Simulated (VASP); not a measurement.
# BN (P6_3/mmc) in VASP: notebook

BN is run at these levels: PBE; tasks: single point.

Program: VASP 6.6.1. These are calculated values, not measurements. Logs are shortened: lines on timing, memory, paths and dates and some standing lists are left out, and cuts for length are marked.

## Step 1: The cell of the first run

Symmetry: P6_3/mmc, No. 194, hexagonal system. Conventional cell: a = 2.512 Å, b = 2.512 Å, c = 8.387 Å, α = 90.00°, β = 90.00°, γ = 120.00°. B (site symmetry -6m2) has 3 N at 1.45 Å within 1.9 Å. Within 1.9 Å of N (site symmetry -6m2) lie 3 B at 1.45 Å.

## Step 2: Single point, PBE

INCAR reads:

```
SYSTEM = BN
PREC = Accurate
ENCUT = 600
EDIFF = 1E-6
ISMEAR = 0
SIGMA = 0.05
LREAL = .FALSE.
LASPH = .TRUE.
NELM = 120
ALGO = Normal
ISIF = 2
LWAVE = .FALSE.
LCHARG = .TRUE.
GGA = PE
LELF = .TRUE.
LVHAR = .TRUE.
NBANDS = 16
GGA_COMPAT = .FALSE.
```

KPOINTS reads:

```
regular mesh
0
G
  16 16 4
  0 0 0
```

POSCAR reads:

```
BN
1.0
    2.5121807812      0.0000000000      0.0000000000
   -1.2560903906      2.1756123754      0.0000000000
    0.0000000000      0.0000000000      8.3870044136
B N
2 2
Direct
    0.3333333333      0.6666666667      0.2500000000
    0.6666666667      0.3333333333      0.7500000000
    0.3333333333      0.6666666667      0.7500000000
    0.6666666667      0.3333333333      0.2500000000
```

Potentials or basis: VASP PAW PBE potentials, release 64 (B, N).

Run with:

```bash
cat potpaw_PBE.64/B/POTCAR potpaw_PBE.64/N/POTCAR > POTCAR
mpirun -np 1 vasp_std > vasp.out
```

OUTCAR:

```text
SYSTEM = BN
   PREC = Accurate
   ENCUT = 600
   EDIFF = 1E-6
   ISMEAR = 0
   LREAL = .FALSE.
   LASPH = .TRUE.
   NELM = 120
   ISIF = 2
   GGA = PE

 ion  position               nearest neighbor table
   1  0.333  0.667  0.250-   4 1.45   4 1.45   4 1.45
   2  0.667  0.333  0.750-   3 1.45   3 1.45   3 1.45
   3  0.333  0.667  0.750-   2 1.45   2 1.45   2 1.45
   4  0.667  0.333  0.250-   1 1.45   1 1.45   1 1.45

  LATTYP: Found a hexagonal cell.
 ALAT       =     2.5121807812
 C/A-ratio  =     3.3385353779

  Lattice vectors:

 A1 = (   2.5121807812,   0.0000000000,   0.0000000000)
 A2 = (  -1.2560903906,   2.1756123754,   0.0000000000)
 A3 = (   0.0000000000,   0.0000000000,   8.3870044136)

Analysis of symmetry for initial positions (statically):
=====================================================================
 Subroutine PRICEL returns:
 Original cell was already a primitive cell.

 Routine SETGRP: Setting up the symmetry group for a
 hexagonal supercell.

 Subroutine GETGRP returns: Found 24 space group operations
 (whereof 12 operations were pure point group operations)
 out of a pool of 24 trial point group operations.

The static configuration has the point symmetry D_3d.
 The point group associated with its full space group is D_6h.

Analysis of symmetry for dynamics (positions and initial velocities):
=====================================================================
 Subroutine PRICEL returns:
 Original cell was already a primitive cell.

 Routine SETGRP: Setting up the symmetry group for a
 hexagonal supercell.

 Subroutine GETGRP returns: Found 24 space group operations
 (whereof 12 operations were pure point group operations)
 out of a pool of 24 trial point group operations.

The dynamic configuration has the point symmetry D_3d.
 The point group associated with its full space group is D_6h.

 Subroutine INISYM returns: Found 24 space group operations
 (whereof 12 operations are pure point group operations),
 and found     1 'primitive' translations

----------------------------------------------------------------------------------------

                                     Primitive cell

  volume of cell :      45.8394

  direct lattice vectors                    reciprocal lattice vectors
     2.512180781  0.000000000  0.000000000     0.398060525  0.229820351  0.000000000
    -1.256090391  2.175612375  0.000000000     0.000000000  0.459640702  0.000000000
     0.000000000  0.000000000  8.387004414     0.000000000  0.000000000  0.119232082

  length of vectors
     2.512180781  2.512180781  8.387004414     0.459640702  0.459640702  0.119232082

  position of ions in fractional coordinates (direct lattice)
     0.333333333  0.666666667  0.250000000
     0.666666667  0.333333333  0.750000000
     0.333333333  0.666666667  0.750000000
     0.666666667  0.333333333  0.250000000

  ion indices of the primitive-cell ions
   primitive index   ion index
                 1           1
                 2           2
                 3           3
                 4           4

----------------------------------------------------------------------------------------

 KPOINTS: regular mesh

Automatic generation of k-mesh.
 Grid dimensions read from file:
 generate k-points for:   16   16    4

 Generating k-lattice:

  Cartesian coordinates                     Fractional coordinates (reciprocal lattice)
     0.024878783  0.014363772  0.000000000     0.062500000  0.000000000  0.000000000
     0.000000000  0.028727544  0.000000000     0.000000000  0.062500000  0.000000000
     0.000000000  0.000000000  0.029808021     0.000000000  0.000000000  0.250000000

  Length of vectors
     0.028727544  0.028727544  0.029808021

  Shift w.r.t. Gamma in fractional coordinates (k-lattice)
     0.000000000  0.000000000  0.000000000

 Subroutine IBZKPT returns following result:
 ===========================================

 Found     90 irreducible k-points:

 Following reciprocal coordinates:
            Coordinates               Weight
  0.000000  0.000000  0.000000      1.000000
  0.062500 -0.000000  0.000000      6.000000
  0.125000 -0.000000  0.000000      6.000000
  0.187500 -0.000000  0.000000      6.000000
  0.250000 -0.000000  0.000000      6.000000
  0.312500 -0.000000  0.000000      6.000000
[... 16 lines left out ...]
  0.187500  0.187500  0.000000      6.000000
  0.250000  0.187500  0.000000     12.000000
 [... further k-points ...]
   k-points           NKPTS =     90   k-points in BZ     NKDIM =     90   number of bands    NBANDS=     16
   number of dos      NEDOS =    301   number of ions     NIONS =      4
   total plane-waves  NPLWV =  28000
   dimension x,y,z NGX =    20 NGY =   20 NGZ =   70
   dimension x,y,z NGXF=    40 NGYF=   40 NGZF=  140
   ions per type =               2   2
   NGX,Y,Z   is equivalent  to a cutoff of  13.24, 13.24, 13.88 a.u.
   NGXF,Y,Z  is equivalent  to a cutoff of  26.47, 26.47, 27.75 a.u.
 SYSTEM =  BN
   PREC   = accura    normal or accurate (medium, high low for compatibility)
   ISTART =      0    job   : 0-new  1-cont  2-samecut
   ICHARG =      2    charge: 1-file 2-atom 10-const
   ISPIN  =      1    spin polarized calculation?
   LNONCOLLINEAR =      F non collinear calculations
   LSORBIT =      F    spin-orbit coupling
   LASPH  =      T    aspherical Exc in radial PAW
   ENCUT  =  600.0 eV  44.10 Ry    6.64 a.u.   5.02  5.02 16.75*2*pi/ulx,y,z
   NELM   =    120;   NELMIN=  2; NELMDL= -5     # of ELM steps
   EDIFF  = 0.1E-05   stopping-criterion for ELM
   LREAL  =      F    real-space projection
   EDIFFG = 0.1E-04   stopping-criterion for IOM
   NSW    =      0    number of steps for IOM
   IBRION =     -1    ionic relax: 0-MD 1-quasi-New 2-CG
   NFREE  =      0    steps in history (QN), initial steepest desc. (CG)
   ISIF   =      2    stress and relaxation
   ISYM   =      2    0-nonsym 1-usesym 2-fastsym
   POTIM  = 0.5000    time-step for ionic-motion
   TEBEG  =    0.0;   TEEND  =   0.0 temperature during run
   PSTRESS=    0.0 pullay stress
   NELECT =      16.0000    total number of electrons
   NUPDOWN=      -1.0000    fix difference up-down
   EMIN   =  10.00;   EMAX   =-10.00  energy-range for DOS
   EFERMI =   0.00;   METHOD = LEGACY
   ISMEAR =     0;   SIGMA  =   0.05  broadening in eV -4-tet -1-fermi 0-gaus
   EFERMI_NEDOS =   21; number of points for ismear=-14 and -15
   IALGO  =     38    algorithm
   IMIX   =      4    mixing-type and parameters
     AMIX     =   0.40;   BMIX     =  1.00
     AMIX_MAG =   1.60;   BMIX_MAG =  1.00
  volume/ion in A,a.u.               =      11.46        77.33
  Fermi-wavevector in a.u.,A,eV,Ry     =   1.152661  2.178214 18.077084  1.328628
  Thomas-Fermi vector in A             =   2.289311
   LORBIT       =      0    0 simple, 1 ext, 2 COOP (PROOUT), +10 PAW based schemes
   GGA     = PE    functional components
   LHFCALC =     F    Hartree Fock is set to
   AEXX    =    0.0000 exact exchange contribution
   IVDW    =     0    specifies the selected vdW correction
   LEPSILON=     F    determine dielectric tensor
   LRPA    =     F    only Hartree local field effects (RPA)
 non-spin polarized calculation
 Gauss-broadening in eV      SIGMA  =   0.05
  energy-cutoff  :      600.00
  volume of cell :       45.84
 maximum number of plane-waves:      1560
 NGX is ok and might be reduce to    20

 number of electron      15.9999999 magnetization

 Free energy of the ion-electron system (eV)
  ---------------------------------------------------
  ext. energy  EPLUGINS =         0.00000000
  ---------------------------------------------------
  free energy    TOTEN  =       -35.21383443 eV

  energy without entropy =      -35.21383443  energy(sigma->0) =      -35.21383443

 E-fermi :   0.7896     XC(G=0):  -8.5485

 val. band max:        0.5371883817   @ k =   0.3125   0.3125   0.0000
 cond. band min:       4.9560117318   @ k =   0.0000   0.0000   0.0000
 fundamental gap:      4.4188233501
 Fermi energy:         0.7895711796

 k-point     1 :       0.0000    0.0000    0.0000
  band No.  band energies     occupation
      1     -17.0613      2.00000
      2     -17.0227      2.00000
      3      -4.9120      2.00000
      4      -4.3287      2.00000
      5      -0.7813      2.00000
      6      -0.7813      2.00000
[... 8 lines left out ...]
     15      12.0885      0.00000
     16      12.9024      0.00000

 k-point     2 :       0.0625   -0.0000    0.0000
  band No.  band energies     occupation
      1     -16.9864      2.00000
      2     -16.9482      2.00000
      3      -4.8099      2.00000
      4      -4.2304      2.00000
      5      -1.1012      2.00000
      6      -1.1001      2.00000
[... 8 lines left out ...]
     15      12.4224      0.00000
     16      12.6878      0.00000

 k-point     3 :       0.1250   -0.0000    0.0000
  band No.  band energies     occupation
      1     -16.7637      2.00000
      2     -16.7268      2.00000
      3      -4.5058      2.00000
      4      -3.9385      2.00000
      5      -1.9671      2.00000
      6      -1.9618      2.00000
[... 8 lines left out ...]
     15      13.3515      0.00000
     16      13.3662      0.00000

 k-point     4 :       0.1875   -0.0000    0.0000
  band No.  band energies     occupation
      1     -16.4009      2.00000
      2     -16.3661      2.00000
      3      -4.0077      2.00000
      4      -3.4618      2.00000
      5      -3.1705      2.00000
      6      -3.1648      2.00000
[... 8 lines left out ...]
     15      13.0582      0.00000
     16      14.7681      0.00000
[... 324 lines left out ...]
 k-point    22 :       0.4375    0.1250    0.0000
  band No.  band energies     occupation
      1     -13.8475      2.00000
      2     -13.8401      2.00000
      3      -8.1050      2.00000
      4      -8.0954      2.00000
      5      -4.3754      2.00000
      6      -4.3694      2.00000
[... 8 lines left out ...]
     15      13.8741      0.00000
     16      15.9387      0.00000

 k-point    23 :       0.1875    0.1875    0.0000
  band No.  band energies     occupation
      1     -15.1993      2.00000
      2     -15.1725      2.00000
      3      -5.5654      2.00000
      4      -5.5593      2.00000
      5      -3.8469      2.00000
      6      -3.8402      2.00000
[... 8 lines left out ...]
     15      13.3534      0.00000
     16      15.1208      0.00000

 k-point    24 :       0.2500    0.1875    0.0000
  band No.  band energies     occupation
      1     -14.6318      2.00000
      2     -14.6098      2.00000
      3      -6.4757      2.00000
      4      -6.4690      2.00000
      5      -4.5030      2.00000
      6      -4.4961      2.00000
[... 8 lines left out ...]
     15      14.3087      0.00000
     16      15.9578      0.00000

 [... further k-points ...]
[... 5 lines left out ...]
  --------------------------------------------------------------------------------------
  -------------------------------------------------------------------------------------
  Total       -0.0105777     -0.0105777     -0.0483585      0.0000000      0.0000000      0.0000000
  in kB       -0.3697107     -0.3697107     -1.6902223      0.0000000      0.0000000      0.0000000
  external PRESSURE =      -0.8098812 kB  Pullay stress =       0.0000000 kB

 VOLUME and BASIS-vectors are now :
 -----------------------------------------------------------------------------
  energy-cutoff  :      600.00
  volume of cell :       45.84
      direct lattice vectors                 reciprocal lattice vectors
     2.512180781  0.000000000  0.000000000     0.398060525  0.229820351  0.000000000
    -1.256090391  2.175612375  0.000000000     0.000000000  0.459640702  0.000000000
     0.000000000  0.000000000  8.387004414     0.000000000  0.000000000  0.119232082

 POSITION                                       TOTAL-FORCE (eV/Angst)
 -----------------------------------------------------------------------------------
     -0.00000      1.45041      2.09675        -0.000000      0.000000      0.000000
      1.25609      0.72520      6.29025         0.000000     -0.000000      0.000000
     -0.00000      1.45041      6.29025         0.000000      0.000000      0.000000
      1.25609      0.72520      2.09675         0.000000     -0.000000      0.000000
 -----------------------------------------------------------------------------------
    total drift:                               -0.000000      0.000000     -0.000000

  FREE ENERGIE OF THE ION-ELECTRON SYSTEM (eV)
  ---------------------------------------------------
  free  energy   TOTEN  =       -35.2138344314 eV

  energy  without entropy=      -35.2138344314  energy(sigma->0) =      -35.21383443
```

It took 92 s on 1 thread of Oxide Virtual Turin-like, shared host; peak memory 0.17 GiB.

Results:

```
Free energy            : -35.2138 eV
Pressure               : -0.1 GPa
Band gap on the k mesh : 4.42 eV (least direct gap 4.74 eV)
```

Levels at points of the mesh, in eV from the valence-band top:
```tsv
k point	band 4	band 5	band 6	band 7	band 8	band 9	band 10	band 11	band 12	band 13
(0.00, 0.00, 0.00)	-4.87	-1.32	-1.32	-1.32	-1.32	4.42	7.75	10.05	11.54	11.54
(0.50, 0.00, 0.00)	-8.81	-4.09	-4.08	-0.98	-0.75	4.61	5.04	9.46	9.89	12.11
(0.00, 0.00, 0.50)	-5.17	-1.32	-1.32	-1.32	-1.32	5.69	5.69	11.54	11.54	11.54
(0.50, 0.00, 0.50)	-8.82	-4.09	-4.09	-0.87	-0.87	4.80	4.80	9.72	9.72	12.69
```

Caveat: this functional lacks dispersion, which binds layers or chains, so the pressure and a relaxed spacing across them are unreliable. A k mesh can miss the band edges.

## Step 3: Single point, PBE, collinear spin, ferrimagnetic start

INCAR reads:

```
SYSTEM = BN
PREC = Accurate
ENCUT = 600
EDIFF = 1E-6
ISMEAR = 0
SIGMA = 0.05
LREAL = .FALSE.
LASPH = .TRUE.
NELM = 200
ALGO = Normal
ISIF = 2
LWAVE = .FALSE.
LCHARG = .FALSE.
ISPIN = 2
MAGMOM = -1 2 1 1
LORBIT = 11
GGA = PE
NBANDS = 20
GGA_COMPAT = .FALSE.
```

KPOINTS reads:

```
Automatic mesh
0
G
  16 16 4
  0 0 0
```

POSCAR is that of step 2.

Potentials or basis: VASP PAW PBE potentials, release 64 (B, N).

Run with:

```bash
cat potpaw_PBE.64/B/POTCAR potpaw_PBE.64/N/POTCAR > POTCAR
mpirun -np 1 vasp_std > vasp.out
```

OUTCAR:

```text
SYSTEM = BN
   PREC = Accurate
   ENCUT = 600
   EDIFF = 1E-6
   ISMEAR = 0
   LREAL = .FALSE.
   LASPH = .TRUE.
   NELM = 200
   ISIF = 2
   ISPIN = 2
   LORBIT = 11
   GGA = PE

 ion  position               nearest neighbor table
   1  0.333  0.667  0.250-   4 1.45   4 1.45   4 1.45
   2  0.667  0.333  0.750-   3 1.45   3 1.45   3 1.45
   3  0.333  0.667  0.750-   2 1.45   2 1.45   2 1.45
   4  0.667  0.333  0.250-   1 1.45   1 1.45   1 1.45

  LATTYP: Found a hexagonal cell.
 ALAT       =     2.5121807812
 C/A-ratio  =     3.3385353779

  Lattice vectors:

 A1 = (   2.5121807812,   0.0000000000,   0.0000000000)
 A2 = (  -1.2560903906,   2.1756123754,   0.0000000000)
 A3 = (   0.0000000000,   0.0000000000,   8.3870044136)

Analysis of symmetry for initial positions (statically):
=====================================================================
 Subroutine PRICEL returns:
 Original cell was already a primitive cell.

 Routine SETGRP: Setting up the symmetry group for a
 hexagonal supercell.

[... 762 lines left out ...]
      6      -0.7823      1.00000
[... 541 lines left out ...]
     19      17.9587      0.00000
     20      19.7333      0.00000

 [... further k-points ...]
[... 5 lines left out ...]
  --------------------------------------------------------------------------------------
  -------------------------------------------------------------------------------------
  Total       -0.0104804     -0.0104804     -0.0508242      0.0000000      0.0000000      0.0000000
  in kB       -0.3663100     -0.3663100     -1.7764061      0.0000000      0.0000000      0.0000000
  external PRESSURE =      -0.8363420 kB  Pullay stress =       0.0000000 kB

 VOLUME and BASIS-vectors are now :
 -----------------------------------------------------------------------------
  energy-cutoff  :      600.00
  volume of cell :       45.84
      direct lattice vectors                 reciprocal lattice vectors
     2.512180781  0.000000000  0.000000000     0.398060525  0.229820351  0.000000000
    -1.256090391  2.175612375  0.000000000     0.000000000  0.459640702  0.000000000
     0.000000000  0.000000000  8.387004414     0.000000000  0.000000000  0.119232082

 POSITION                                       TOTAL-FORCE (eV/Angst)
 -----------------------------------------------------------------------------------
     -0.00000      1.45041      2.09675         0.000000     -0.000000      0.000000
      1.25609      0.72520      6.29025        -0.000000      0.000000     -0.000000
     -0.00000      1.45041      6.29025        -0.000000     -0.000000      0.000000
      1.25609      0.72520      2.09675         0.000000      0.000000      0.000000
 -----------------------------------------------------------------------------------
    total drift:                               -0.000000      0.000000      0.000000

  FREE ENERGIE OF THE ION-ELECTRON SYSTEM (eV)
  ---------------------------------------------------
  free  energy   TOTEN  =       -35.2138348020 eV

  energy  without entropy=      -35.2138348020  energy(sigma->0) =      -35.21383480

 total charge

# of ion       s       p       d       tot
------------------------------------------
    1        0.740   1.414   0.000   2.155
    2        0.740   1.414   0.000   2.155
    3        1.221   2.778   0.000   3.999
    4        1.221   2.778   0.000   3.999
--------------------------------------------------
tot          3.923   8.384   0.000  12.307

 magnetization (x)

# of ion       s       p       d       tot
------------------------------------------
    1        0.000   0.000   0.000   0.000
    2       -0.000  -0.000   0.000  -0.000
    3        0.000   0.000   0.000   0.000
    4       -0.000  -0.000   0.000  -0.000
--------------------------------------------------
tot          0.000   0.000   0.000   0.000
```

It took 4.8 min on 1 thread of Oxide Virtual Turin-like, shared host; peak memory 0.25 GiB.

What came out:

```
Free energy                                           : -35.2138 eV
Pressure                                              : -0.1 GPa
Band gap on the k mesh                                : 4.42 eV (least direct gap 4.74 eV)
Net moment                                            : 0.00 μB per cell
Valence electrons inside the program's atomic spheres : B 2.15; N 4.00
```

Caveat: this functional lacks dispersion, which binds layers or chains, so the pressure and a relaxed spacing across them are unreliable.

[end of part 1 of 2]
